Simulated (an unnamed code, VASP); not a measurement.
**One calculation of ZrSi2O6, two programs**

```
Zr Si O
1.0
     4.98657   -2.50099   -0.00143
     4.98657    2.50099   -0.00143
    -0.18460    0.00000    5.89075
Zr Si O
1 2 6
Cartesian
  4.9866 0.2170 -0.0014
  7.3895 1.1654 3.8548
  2.3991 1.1654 2.0331
  6.0576 -0.9013 1.1955
  2.2184 -0.3873 2.5320
  3.7310 -0.9013 4.6924
  3.7204 1.2651 1.0806
  7.5702 -0.3873 3.3559
  6.0682 1.2651 4.8073
```

Alike in both runs: functional PBE; k mesh 6 × 6 × 4; no spin polarisation.

The unnamed code relaxed the structure, and its values are those at the end. VASP's run is a single point on that final structure, the one shown.

|  | VASP | unnamed code |
| --- | --- | --- |
| version | VASP 6.6.1 | unnamed code |
| potentials or method | VASP PAW PBE potentials, release 64 (Zr_sv, Si, O) | scalar-relativistic, plane waves, PAW |
| plane-wave cutoff (eV) | 600 | 420 |
| occupations | gaussian, width 0.01 eV | fixed |
| valence electrons in the cell | 56 | 56 |

VASP gave:

* gap on the k mesh at the Fermi level (eV): 5.17
* least direct gap on the mesh (eV): 5.41
* pressure (GPa): 0.0
* rms of the force components (eV/Å): 0.007

**Question.** Estimate the unnamed code's values.

**Answer.** gap on the k mesh at the Fermi level (eV): 5.16; least direct gap on the mesh (eV): 5.41; pressure (GPa): 0.0; rms of the force components (eV/Å): 0.000.

Cost of the runs:

|  | unnamed code | VASP |
| --- | --- | --- |
| wall time | 5.2 min | not given |
| run on | 1 thread | 1 core |
| processor | AMD EPYC (Zen 3) | virtual AMD Turin |
| launch command | `dft run input.yaml --threads 1 --pin off --max-ram 2560MiB --backend cpu --events-out ev --progress --plain --runs-dir out` | `mpirun -np 1 vasp_std > vasp.out` |

Each run was timed once on a shared host, so it is rough. The unnamed code's time covers its whole relaxation, of 8 steps. The unnamed code was a development build. These times show the scale of the cost.
